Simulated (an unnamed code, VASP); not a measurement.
Given: the input of a run of the unnamed code on Br.

The input input.yaml:

```yaml
crystal:
  lattice:
    - [3.36325, -2.32255, 0.0]
    - [3.36325, 2.32255, 0.0]
    - [0.0, 0.0, 8.7023]
  atoms:
    - { symbol: Br, position: [0.3651, 0.6349, 0.3901] }
    - { symbol: Br, position: [0.1349, 0.8651, 0.8901] }
    - { symbol: Br, position: [0.6349, 0.3651, 0.6099] }
    - { symbol: Br, position: [0.8651, 0.1349, 0.1099] }
hamiltonian:
  xc: blyp
  pseudopotentials: { kind: paw }
kpoints:
  mp_grid: { grid: [7, 7, 3] }
scf:
  occupations: { method: fermi_dirac, width: 0.05 }
output:
  forces: true
  stress: true
relax:
  f_tol: 0.01
  max_steps: 40
  cell: { stress_tol: 0.05 }
```

Potentials or basis: unnamed-code PAW.

The run is started by

```console
$ dft run input.yaml --threads 2 --pin off --max-ram 5632MiB --backend cpu --events-out ev --progress --plain --runs-dir out
```

**Question.** Translate it to VASP 6.6.1. Potentials there: VASP PAW PBE potentials, release 64 (Br).

**Answer.** As run (the cutoff follows the program's own potentials):

Contents of INCAR:

```
AGGAC    = 1.0          
AGGAX    = 1.0          
ALDAC    = 0.0          
ALDAX    = 1.0          
ALGO     = Normal         # electronic algorithm
EDIFF    = 1E-6           # SCF threshold, eV
EDIFFG   = -0.01          # ionic threshold
ENCUT    = 600            # plane-wave cutoff, eV
GGA      = B5             # functional
IBRION   = 2              # ionic algorithm
ISIF     = 3              # what is computed and relaxed
ISMEAR   = -1             # smearing method
LASPH    = True           # aspherical terms in the spheres
LCHARG   = False          # write CHGCAR
LREAL    = False          # projectors in reciprocal space
LWAVE    = False          # write WAVECAR
NELM     = 100            # most SCF steps
NSW      = 60             # ionic steps
PREC     = Accurate       # precision mode
SIGMA    = 0.05           # smearing width, eV
```

The input KPOINTS:

```
k-points
0
Gamma
  7 7 3
```

Contents of POSCAR:

```
Br
1.0
    3.3632500000     -2.3225500000      0.0000000000
    3.3632500000      2.3225500000      0.0000000000
    0.0000000000      0.0000000000      8.7023000000
Br
4
Direct
    0.3651000000      0.6349000000      0.3901000000
    0.1349000000      0.8651000000      0.8901000000
    0.6349000000      0.3651000000      0.6099000000
    0.8651000000      0.1349000000      0.1099000000
```

Potentials or basis: VASP PAW PBE potentials, release 64 (Br).

Run with:

```bash
$ cat potpaw_PBE.64/Br/POTCAR > POTCAR
$ mpirun -np 1 vasp_std > vasp.out
```

Both were run:

|  | VASP | unnamed code | unnamed code less VASP |
| --- | --- | --- | --- |
| relaxed volume (Å³/atom) | 52.73 | 61.91 | +9.180 |
| relaxed length of the cell vector where the two differ most in proportion (Å) | 5.697 | 6.553 | +0.8561 |

VASP's potentials were made for PBE, not for BLYP. One of these differences is far larger than is usual between the two programs; its cause wasn't traced.

Noted on VASP's run: the volume moved by over 15 %. Noted on the unnamed code's run: the volume moved by over 15 %; odd divisions of the mesh miss points on the zone boundary, where band edges often lie, so the gap on the mesh can be too wide; the plane-wave basis is chosen anew once the cell has moved, so the energies of steps on either side of that aren't comparable.

How long it took:

|  | unnamed code | VASP |
| --- | --- | --- |
| wall time | 45 s | not given |
| run on | 2 threads | 1 core |
| processor | Intel Xeon 6975P-C (Granite Rapids) | AMD EPYC 7R13 |
| launch command | `dft run input.yaml --threads 2 --pin off --max-ram 5632MiB --backend cpu --events-out ev --progress --plain --runs-dir out` | `mpirun -np 1 vasp_std > vasp.out` |

Each run was timed once on a host shared with other jobs, which can slow it. The unnamed code's time covers its whole relaxation, of 30 steps. The unnamed code was a development build.
